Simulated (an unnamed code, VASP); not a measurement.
# Two plane-wave programs on Zr4Cl

```xyz
5
Lattice="4.8288 0.0000 0.0000 0.0000 4.8288 0.0000 0.0000 0.0000 4.8288" Properties=species:S:1:pos:R:3 pbc="T T T"
Zr    2.4144    0.0000    0.0000
Zr    0.0000    2.4144    0.0000
Zr    0.0000    0.0000    2.4144
Zr    2.4144    2.4144    2.4144
Cl    0.0000    0.0000    0.0000
```

Alike in both runs: task single point; functional PBE; k mesh 4 × 4 × 4; occupations gaussian, width 0.1 eV; collinear spin.

```csv
,VASP,unnamed code
version,VASP 6.6.1,unnamed code
potentials or method,"VASP PAW PBE potentials, release 64 (Zr_sv, Cl)","scalar-relativistic, plane waves, PAW"
plane-wave cutoff (eV),520,420
valence electrons in the cell,55,55
```

|  | VASP | unnamed code | unnamed code less VASP |
| --- | --- | --- | --- |
| gap on the k mesh at the Fermi level (eV) | none | none | - |
| pressure (GPa) | 0.1 | 0.0 | -0.11 |
| net moment per atom (μB) | 0.00 | 0.00 | 0.000 |

A gap of «none» marks a metal or a gap that the smearing closes. With one functional, cell and mesh, what is left measures potentials, basis and numerics. The unnamed code's warnings: seeded moment not kept.

How long it took:

- unnamed code: 8.1 s of wall time on 1 thread of an Intel Xeon Platinum 8488C (Sapphire Rapids), started by `dft run input.yaml --threads 1 --pin off --max-ram 2560MiB --backend cpu --events-out ev --progress --plain --runs-dir out`.

Each time is that of a single run on a shared host, so it is rough. A time includes anything else that the run computed. The unnamed code was a development build.
